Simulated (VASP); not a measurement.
Here is a VASP 6.6.1 calculation.

INCAR

```
SYSTEM = TaN
  PREC = Accurate
  ENCUT = 600
  EDIFF = 1E-6
  ISMEAR = 1
  SIGMA = 0.1
  LREAL = .FALSE.
  LASPH = .TRUE.
  NELM = 120
  ALGO = Normal
  ISIF = 2
  LWAVE = .FALSE.
  LCHARG = .FALSE.
  GGA = PE
  NBANDS = 15
  GGA_COMPAT = .FALSE.
```

The input KPOINTS:

```
regular mesh
0
G
  10 10 10
  0 0 0
```

Contents of POSCAR:

```
TaN
1.0
    0.0000000000      2.1689916676      2.1689916676
    2.1689916676      0.0000000000      2.1689916676
    2.1689916676      2.1689916676      0.0000000000
Ta N
1 1
Direct
    0.5000000000      0.5000000000      0.5000000000
    0.0000000000      0.0000000000      0.0000000000
```

Potentials or basis: VASP PAW PBE potentials, release 64 (Ta_pv, N).

The run is started by

```console
$ cat potpaw_PBE.64/Ta_pv/POTCAR potpaw_PBE.64/N/POTCAR > POTCAR
$ mpirun -np 1 vasp_std > vasp.out
```

Task: What does it give for the pressure?

Result: 21.0 GPa.

Task: What does it give for the band gap on the k mesh?

Result: Zero (bands 8 and 9 overlap by 4.25 eV).

Caveat: the cell stands under pressure; spin-orbit coupling is left out, which moves the levels of the heavy elements.

Run time: the PBE single point behind this (2 atoms in its input) took 32 s on one MPI rank of Intel Xeon (Emerald Rapids). The host was shared, so the time is rough.
